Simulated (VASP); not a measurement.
# Te (P3_221) in VASP: further runs, part 2 of 2

VASP 6.6.1. Earlier steps stand in the parts before.

**3. Single point, PBE+D3(BJ) (biaxial strain in the a-b plane: -1.0 %, then relaxed in part)**

INCAR reads:

```
SYSTEM = Te
  ALGO = Normal
  EDIFF = 1E-6
  ENCUT = 520
  GGA = PE
  ISIF = 2
  ISMEAR = 0
  IVDW = 12
  LASPH = .True.
  LCHARG = .False.
  LREAL = .False.
  LWAVE = .False.
  NBANDS = 16
  NELM = 80
  PREC = Accurate
  SIGMA = 0.1
```

KPOINTS reads:

```
k-points
0
Gamma
  12 12 8
  0 0 0
```

POSCAR reads:

```
Te
1.0
    4.2749340714      0.0000000000      0.0000000000
   -2.1374670357      3.7022015053      0.0000000000
    0.0000000000      0.0000000000      6.0162348438
Te
3
Direct
    0.2863774829      0.0000000000      0.1666666667
    0.0000000000      0.2863774829      0.8333333333
    0.7136225171      0.7136225171      0.5000000000
```

Potentials or basis: VASP PAW PBE potentials, release 64 (Te).

The run is started by

```sh
cat potpaw_PBE.64/Te/POTCAR > POTCAR
mpirun -np 1 vasp_std > vasp.out
```

OUTCAR:

```text
SYSTEM = Te
   EDIFF = 1E-6
   ENCUT = 520
   GGA = PE
   ISIF = 2
   ISMEAR = 0
   IVDW = 12
   LASPH = .True.
   LREAL = .False.
   NELM = 80
   PREC = Accurate
 IVDW          = 12

 ion  position               nearest neighbor table
   1  0.286  0.000  0.167-   3 2.92   2 2.92   3 3.33   3 3.33   2 3.33   2 3.33
   2  0.000  0.286  0.833-   3 2.92   1 2.92   3 3.33   3 3.33   1 3.33   1 3.33
   3  0.714  0.714  0.500-   2 2.92   1 2.92   1 3.33   2 3.33   2 3.33   1 3.33

  LATTYP: Found a hexagonal cell.
 ALAT       =     4.2749340714
 C/A-ratio  =     1.4073280999

  Lattice vectors:

 A1 = (   4.2749340714,   0.0000000000,   0.0000000000)
 A2 = (  -2.1374670357,   3.7022015053,   0.0000000000)
 A3 = (   0.0000000000,   0.0000000000,   6.0162348438)

Analysis of symmetry for initial positions (statically):
=====================================================================
 Subroutine PRICEL returns:
 Original cell was already a primitive cell.

 Routine SETGRP: Setting up the symmetry group for a
 hexagonal supercell.

 Subroutine GETGRP returns: Found  6 space group operations
 (whereof  2 operations were pure point group operations)
 out of a pool of 24 trial point group operations.

The static configuration has the point symmetry C_2 .
 The point group associated with its full space group is D_3 .

Analysis of symmetry for dynamics (positions and initial velocities):
=====================================================================
 Subroutine PRICEL returns:
 Original cell was already a primitive cell.

 Routine SETGRP: Setting up the symmetry group for a
 hexagonal supercell.

 Subroutine GETGRP returns: Found  6 space group operations
 (whereof  2 operations were pure point group operations)
 out of a pool of 24 trial point group operations.

The dynamic configuration has the point symmetry C_2 .
 The point group associated with its full space group is D_3 .

 Subroutine INISYM returns: Found  6 space group operations
 (whereof  2 operations are pure point group operations),
 and found     1 'primitive' translations

----------------------------------------------------------------------------------------

                                     Primitive cell

  volume of cell :      95.2169

  direct lattice vectors                    reciprocal lattice vectors
     4.274934071  0.000000000  0.000000000     0.233921736  0.135054777  0.000000000
    -2.137467036  3.702201505  0.000000000     0.000000000  0.270109555  0.000000000
     0.000000000  0.000000000  6.016234844     0.000000000  0.000000000  0.166216916

  length of vectors
     4.274934071  4.274934071  6.016234844     0.270109555  0.270109555  0.166216916

  position of ions in fractional coordinates (direct lattice)
     0.286377483  0.000000000  0.166666667
     0.000000000  0.286377483  0.833333333
     0.713622517  0.713622517  0.500000000

  ion indices of the primitive-cell ions
   primitive index   ion index
                 1           1
                 2           2
                 3           3

----------------------------------------------------------------------------------------

 KPOINTS: k-points

Automatic generation of k-mesh.
 Grid dimensions read from file:
 generate k-points for:   12   12    8

 Generating k-lattice:

  Cartesian coordinates                     Fractional coordinates (reciprocal lattice)
     0.019493478  0.011254565  0.000000000     0.083333333  0.000000000  0.000000000
     0.000000000  0.022509130  0.000000000     0.000000000  0.083333333  0.000000000
     0.000000000  0.000000000  0.020777114     0.000000000  0.000000000  0.125000000

  Length of vectors
     0.022509130  0.022509130  0.020777114

  Shift w.r.t. Gamma in fractional coordinates (k-lattice)
     0.000000000  0.000000000  0.000000000

 Subroutine IBZKPT returns following result:
 ===========================================

 Found    131 irreducible k-points:

 Following reciprocal coordinates:
            Coordinates               Weight
  0.000000  0.000000  0.000000      1.000000
  0.083333  0.000000  0.000000      6.000000
  0.166667  0.000000  0.000000      6.000000
  0.250000  0.000000  0.000000      6.000000
  0.333333  0.000000  0.000000      6.000000
  0.416667  0.000000  0.000000      6.000000
[... 16 lines left out ...]
  0.166667  0.000000  0.125000      6.000000
  0.000000  0.166667  0.125000      6.000000
 [... further k-points ...]
   k-points           NKPTS =    131   k-points in BZ     NKDIM =    131   number of bands    NBANDS=     16
   number of dos      NEDOS =    301   number of ions     NIONS =      3
   total plane-waves  NPLWV =  49152
   dimension x,y,z NGX =    32 NGY =   32 NGZ =   48
   dimension x,y,z NGXF=    64 NGYF=   64 NGZF=   96
   ions per type =               3
   NGX,Y,Z   is equivalent  to a cutoff of  12.44, 12.44, 13.26 a.u.
   NGXF,Y,Z  is equivalent  to a cutoff of  24.89, 24.89, 26.53 a.u.
 SYSTEM =  Te
   PREC   = accura    normal or accurate (medium, high low for compatibility)
   ISTART =      0    job   : 0-new  1-cont  2-samecut
   ICHARG =      2    charge: 1-file 2-atom 10-const
   ISPIN  =      1    spin polarized calculation?
   LNONCOLLINEAR =      F non collinear calculations
   LSORBIT =      F    spin-orbit coupling
   LASPH  =      T    aspherical Exc in radial PAW
   ENCUT  =  520.0 eV  38.22 Ry    6.18 a.u.   7.95  7.95 11.19*2*pi/ulx,y,z
   NELM   =     80;   NELMIN=  2; NELMDL= -5     # of ELM steps
   EDIFF  = 0.1E-05   stopping-criterion for ELM
   LREAL  =      F    real-space projection
   EDIFFG = 0.1E-04   stopping-criterion for IOM
   NSW    =      0    number of steps for IOM
   IBRION =     -1    ionic relax: 0-MD 1-quasi-New 2-CG
   NFREE  =      0    steps in history (QN), initial steepest desc. (CG)
   ISIF   =      2    stress and relaxation
   ISYM   =      2    0-nonsym 1-usesym 2-fastsym
   POTIM  = 0.5000    time-step for ionic-motion
   TEBEG  =    0.0;   TEEND  =   0.0 temperature during run
   PSTRESS=    0.0 pullay stress
   NELECT =      18.0000    total number of electrons
   NUPDOWN=      -1.0000    fix difference up-down
   EMIN   =  10.00;   EMAX   =-10.00  energy-range for DOS
   EFERMI =   0.00;   METHOD = LEGACY
   ISMEAR =     0;   SIGMA  =   0.10  broadening in eV -4-tet -1-fermi 0-gaus
   EFERMI_NEDOS =   21; number of points for ismear=-14 and -15
   IALGO  =     38    algorithm
   IMIX   =      4    mixing-type and parameters
     AMIX     =   0.40;   BMIX     =  1.00
     AMIX_MAG =   1.60;   BMIX_MAG =  1.00
  volume/ion in A,a.u.               =      31.74       214.19
  Fermi-wavevector in a.u.,A,eV,Ry     =   0.939567  1.775523 12.011025  0.882785
  Thomas-Fermi vector in A             =   2.066892
   LORBIT       =      0    0 simple, 1 ext, 2 COOP (PROOUT), +10 PAW based schemes
   GGA     = PE    functional components
   LHFCALC =     F    Hartree Fock is set to
   AEXX    =    0.0000 exact exchange contribution
   IVDW    =    12    specifies the selected vdW correction
   LEPSILON=     F    determine dielectric tensor
   LRPA    =     F    only Hartree local field effects (RPA)
 non-spin polarized calculation
 Gauss-broadening in eV      SIGMA  =   0.10
  energy-cutoff  :      520.00
  volume of cell :       95.22
 maximum number of plane-waves:      2595
   NGX = 15   NGY = 15   NGZ = 23

 number of electron      18.0000000 magnetization

 Free energy of the ion-electron system (eV)
  ---------------------------------------------------
  ext. energy  EPLUGINS =         0.00000000
  ---------------------------------------------------
  free energy    TOTEN  =        -9.35826445 eV

  energy without entropy =       -9.35800182  energy(sigma->0) =       -9.35813314

 E-fermi :   6.8147     XC(G=0):  -9.4030

 val. band max:        6.7973372621   @ k =   0.3333   0.3333   0.5000
 cond. band min:       7.0614133343   @ k =   0.5000   0.0000   0.5000
 fundamental gap:      0.2640760723
 Fermi energy:         6.8146978889

 k-point     1 :       0.0000    0.0000    0.0000
  band No.  band energies     occupation
      1      -7.1208      2.00000
      2      -3.7528      2.00000
      3      -3.7528      2.00000
      4       3.9731      2.00000
      5       4.2947      2.00000
      6       4.2947      2.00000
[... 433 lines left out ...]
      3      -3.0963      2.00000
      4       2.5946      2.00000
      5       3.6003      2.00000
      6       3.7779      2.00000
[... 8 lines left out ...]
     15      12.6543      0.00000
     16      12.9461      0.00000

 [... further k-points ...]

------------------------ aborting loop because EDIFF is reached ----------------------------------------

 Edisp (eV)   -1.38633

 E8    (eV) :    -0.6368

  FORCE on cell =-STRESS in cart. coord.  units (eV):
  Direction    XX          YY          ZZ          XY          YZ          ZX
  --------------------------------------------------------------------------------------
  -------------------------------------------------------------------------------------
  Total       0.21673     0.21673    -0.01775    -0.00000     0.00000     0.00000
  in kB       3.64680     3.64680    -0.29871    -0.00000     0.00000     0.00000
  external pressure =        2.33 kB  Pullay stress =        0.00 kB

 VOLUME and BASIS-vectors are now :
 -----------------------------------------------------------------------------
  energy-cutoff  :      520.00
  volume of cell :       95.22
      direct lattice vectors                 reciprocal lattice vectors
     4.274934071  0.000000000  0.000000000     0.233921736  0.135054777  0.000000000
    -2.137467036  3.702201505  0.000000000     0.000000000  0.270109555  0.000000000
     0.000000000  0.000000000  6.016234844     0.000000000  0.000000000  0.166216916

 POSITION                                       TOTAL-FORCE (eV/Angst)
 -----------------------------------------------------------------------------------
      1.22424      0.00000      1.00271         0.011246      0.000000     -0.000000
     -0.61212      1.06023      5.01353        -0.005623      0.009739     -0.000000
      1.52534      2.64197      3.00812        -0.005623     -0.009739      0.000000
 -----------------------------------------------------------------------------------
    total drift:                               -0.000000     -0.000000      0.000000

  FREE ENERGIE OF THE ION-ELECTRON SYSTEM (eV)
  ---------------------------------------------------
  free  energy   TOTEN  =       -10.7445900865 eV

  energy  without entropy=      -10.7443274526  energy(sigma->0) =      -10.74445877
```

OSZICAR:

```text
N       E                     dE             d eps       ncg     rms          rms(c)
DAV:   1     0.727380829364E+02    0.72738E+02   -0.66613E+03  4192   0.912E+02
DAV:   2    -0.482629267466E+01   -0.77564E+02   -0.73664E+02  5752   0.135E+02
DAV:   3    -0.928774775441E+01   -0.44615E+01   -0.44412E+01  5072   0.365E+01
DAV:   4    -0.936190182281E+01   -0.74154E-01   -0.74144E-01  6272   0.546E+00
DAV:   5    -0.936317715472E+01   -0.12753E-02   -0.12753E-02  5400   0.635E-01    0.132E+01
DAV:   6    -0.935739150966E+01    0.57856E-02   -0.11136E-02  5592   0.643E-01    0.824E+00
DAV:   7    -0.935848313490E+01   -0.10916E-02   -0.22976E-02  5248   0.940E-01    0.236E-01
DAV:   8    -0.935822065339E+01    0.26248E-03   -0.38238E-03  4984   0.341E-01    0.122E-01
DAV:   9    -0.935824155490E+01   -0.20902E-04   -0.10875E-04  6240   0.671E-02    0.923E-02
DAV:  10    -0.935826583460E+01   -0.24280E-04   -0.29864E-05  5264   0.337E-02    0.210E-02
DAV:  11    -0.935826423329E+01    0.16013E-05   -0.60584E-06  5776   0.149E-02    0.747E-03
DAV:  12    -0.935826445474E+01   -0.22144E-06   -0.59392E-07  3496   0.459E-03
   1 F= -.10744590E+02 E0= -.10744459E+02  d E =-.262634E-03
```

stdout:

```text
POSCAR found type information on POSCAR Te
 POSCAR found :  1 types and       3 ions
 scaLAPACK will be used
 LDA part: xc-table for (Slater+PW92), standard interpolation
 POSCAR, INCAR and KPOINTS ok, starting setup
 FFT: planning ... GRIDC
 FFT: planning ... GRID_SOFT
 FFT: planning ... GRID
 WAVECAR not read
 entering main loop
```

Run time: 3 min. Hardware: 1 thread of Oxide Virtual Turin-like, shared host; peak memory 0.29 GiB.

What came out:

| Quantity | Value |
| --- | --- |
| Free energy | -10.7446 eV |
| Pressure | 0.2 GPa |
| Largest force | 0.011 eV/Å |
| Band gap on the k mesh | zero (filled and empty bands touch) |
| Dispersion energy per atom | -0.462 eV |

Forces in eV/Å, atoms in the order of the input:
```
Te   0.011  0.000  0.000
Te  -0.006  0.010  0.000
Te  -0.006 -0.010  0.000
```

Caveat: the cell differs from its parent crystal (biaxial strain in the a-b plane: -1.0 %, then relaxed in part); spin-orbit coupling is left out, which moves the levels of the heavy elements; pairwise dispersion overbinds metals, which lowers pressure and volume.

**4. Single point, PBE+D3(BJ)**

This run uses another cell than the first one, of 32.12 Å³/atom, 1.014 times its volume.

INCAR reads:

```
SYSTEM = Te
PREC = Accurate
ENCUT = 520
EDIFF = 1E-6
ISMEAR = 0
SIGMA = 0.1
LREAL = .FALSE.
LASPH = .TRUE.
NELM = 60
ALGO = Normal
ISIF = 2
LWAVE = .FALSE.
LCHARG = .FALSE.
GGA = PE
IVDW = 12
NBANDS = 16
```

KPOINTS reads:

```
Automatic mesh
0
G
  12 12 8
  0 0 0
```

POSCAR reads:

```
Te
1.0
    4.3181152236      0.0000000000      0.0000000000
   -2.1590576118      3.7395974801      0.0000000000
    0.0000000000      0.0000000000      5.9667206251
Te
3
Direct
    0.2846813401      0.0000000000      0.1666666667
    0.0000000000      0.2846813401      0.8333333333
    0.7153186599      0.7153186599      0.5000000000
```

The run is started by

```sh
cat potpaw_PBE.64/Te/POTCAR > POTCAR
mpirun -np 1 vasp_std > vasp.out
```

It took 3.4 min on 1 thread of Oxide Virtual Turin-like, shared host; peak memory 0.29 GiB.

The run converged. Its results:

| Item | Value |
| --- | --- |
| Free energy | -10.7462 eV |
| Pressure | 0.0 GPa |
| Largest force | 0.012 eV/Å |
| Dispersion energy per atom | -0.456 eV |

Forces in eV/Å, atoms in the order of the input:
```
Te   0.012  0.000  0.000
Te  -0.006  0.011  0.000
Te  -0.006 -0.011  0.000
```

Levels at points of the mesh, in eV from the Fermi level:
| k point | band 7 | band 8 | band 9 | band 10 | band 11 | band 12 |
| --- | --- | --- | --- | --- | --- | --- |
| (0.00, 0.00, 0.00) | -1.81 | -1.81 | -1.18 | 0.95 | 0.95 | 1.65 |
| (0.50, 0.00, 0.00) | -3.91 | -0.87 | -0.76 | 0.53 | 0.55 | 2.46 |
| (0.00, 0.00, 0.50) | -1.31 | -0.89 | -0.89 | 0.21 | 0.30 | 0.30 |
| (0.50, 0.00, 0.50) | -2.80 | -2.54 | -0.36 | 0.33 | 1.98 | 2.62 |

Caveat: spin-orbit coupling is left out, which moves the levels of the heavy elements; pairwise dispersion overbinds metals, which lowers pressure and volume.

**5. Summary**

| cell | gap on the mesh (eV) | pressure (GPa) | largest force (eV/Å) |
| --- | --- | --- | --- |
| a = 4.275, b = 4.275, c = 6.003 Å, angles 90.0, 90.0, 120.0°, 3 atoms | none | 0.5 | 0.05 |
| a = 4.275, b = 4.275, c = 6.016 Å, angles 90.0, 90.0, 120.0°, 3 atoms | none | 0.2 | 0.01 |
| a = 4.318, b = 4.318, c = 5.967 Å, angles 90.0, 90.0, 120.0°, 3 atoms | - | 0.0 | 0.01 |

Alike in all rows: task single point; level PBE+D3(BJ); potentials or basis VASP PAW PBE potentials, release 64 (Te); no spin polarisation; k mesh 12 × 12 × 8; cutoff (eV) 520; smearing gaussian 0.1 eV.

Caveats: spin-orbit coupling is left out, which moves the levels of the heavy elements; pairwise dispersion overbinds metals, which lowers pressure and volume.

Absolute energies hang on the potentials; compare differences alone.
